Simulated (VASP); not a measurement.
Here is a VASP 6.6.1 calculation.

INCAR

```
SYSTEM = WC
ALGO = Normal
EDIFF = 1E-6
ENCUT = 520
GGA = PS
ISIF = 2
ISMEAR = 0
LASPH = .TRUE.
LCHARG = .FALSE.
LREAL = .FALSE.
LWAVE = .FALSE.
NBANDS = 16
NELM = 100
PREC = Accurate
SIGMA = 0.15
```

Contents of KPOINTS:

```
k-points
0
G
  18 18 18
  0 0 0
```

The input POSCAR:

```
WC
1.0
    0.0000000000      2.1926840000      2.1926840000
    2.1926840000      0.0000000000      2.1926840000
    2.1926840000      2.1926840000      0.0000000000
W C
1 1
Direct
   -0.1209317179      0.0000000000      0.0000000000
    0.5000000000      0.5000000000      0.5000000000
```

Potentials or basis: VASP PAW PBE potentials, release 64 (W_sv, C).

Launch:

```bash
$ cat potpaw_PBE.64/W_sv/POTCAR potpaw_PBE.64/C/POTCAR > POTCAR
$ mpirun -np 1 vasp_std > vasp.out
```

(1) Estimate the largest force.

(2) Estimate the pressure.

(3) Estimate the band gap on the k mesh.

Answers

(1) 3.540 eV/Å.

(2) 12.8 GPa.

(3) zero (bands 9 and 10 overlap by 2.98 eV).

Caveat: the cell differs from its parent crystal (all W atoms moved +0.375 Å, as atom 1 towards its neighbour atom 1 (W) at 3.101 Å); the stress differs along the axes, from -9 to 24 GPa; the PAW data sets were made with another functional, which shifts forces and pressure a little; spin-orbit coupling is left out, which moves the levels of the heavy elements.

The PBEsol single point behind this (2 atoms in its input) took 94 s of wall time on one MPI rank of Intel Xeon 6975P-C (Granite Rapids). The host was shared with other jobs.
